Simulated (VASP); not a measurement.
## GdNi2: single point with r2SCAN

The system is GdNi2.

```xyz
6
Lattice="0.0000 3.5731 3.5731 3.5731 0.0000 3.5731 3.5731 3.5731 0.0000" Properties=species:S:1:pos:R:3 pbc="T T T"
Gd    0.0000    0.0000    0.0000
Gd    1.7865    1.7865    1.7865
Ni    4.4663    4.4663    4.4663
Ni    4.4663    2.6798    2.6798
Ni    2.6798    4.4663    2.6798
Ni    2.6798    2.6798    4.4663
```

```yaml
Program: VASP 6.6.1
Task: single point
Functional: r2SCAN
Potentials_or_basis: VASP PAW PBE potentials, release 64 (Gd, Ni)
Cutoff: 520 eV
k_mesh: 6 × 6 × 6
Occupations: methfessel-paxton, width 0.1 eV
Spin: collinear spin, ferromagnetic start
Starting_moments: "[7.0, 7.0, 1.5, 1.5, 1.5, 1.5] μB"
```

```json
{
 "Pressure": "0.0 GPa",
 "Net moment": "14.15 μB per cell",
 "Site moments": "Gd +6.89; Ni -0.15 μB",
 "Valence electrons inside the program's atomic spheres": "Gd 15.33; Ni 9.34"
}
```

Levels at points of the mesh, in eV from the Fermi level:
Spin up:
| k point | band 41 | band 42 | band 43 | band 44 | band 45 | band 46 | band 47 | band 48 | band 49 | band 50 |
| --- | --- | --- | --- | --- | --- | --- | --- | --- | --- | --- |
| (0.00, 0.00, 0.00) | -1.10 | -1.10 | -0.41 | -0.41 | -0.41 | 0.02 | 0.02 | 0.02 | 0.58 | 1.53 |
| (0.50, 0.00, 0.00) | -1.12 | -0.90 | -0.90 | 0.02 | 0.35 | 0.35 | 0.61 | 0.90 | 0.90 | 1.58 |
| (0.50, 0.50, 0.00) | -0.98 | -0.98 | -0.97 | -0.97 | -0.22 | -0.22 | 1.18 | 1.18 | 1.98 | 1.98 |
Spin down:
```tsv
k point	band 27	band 28	band 29	band 30	band 31	band 32	band 33	band 34	band 35	band 36
(0.00, 0.00, 0.00)	-0.97	-0.97	-0.35	-0.35	-0.35	0.34	0.34	0.34	0.42	1.63
(0.50, 0.00, 0.00)	-1.33	-1.12	-1.12	-0.35	0.45	0.65	0.65	1.03	1.03	1.71
(0.50, 0.50, 0.00)	-1.21	-1.21	-1.19	-1.19	0.20	0.21	1.12	1.12	1.54	1.54
```

Wall time 12 min on 1 thread of AMD EPYC 9R45 96-Core Processor (Zen 5) (shared host), peak memory 0.36 GiB.

Caveat: the PAW data sets were made with another functional, which shifts forces and pressure a little; spin-orbit coupling is left out, which moves the levels of the heavy elements; semilocal functionals describe open f shells poorly, which spoils levels, moments and volumes. The state reached can hang on the start; a lower one may exist.
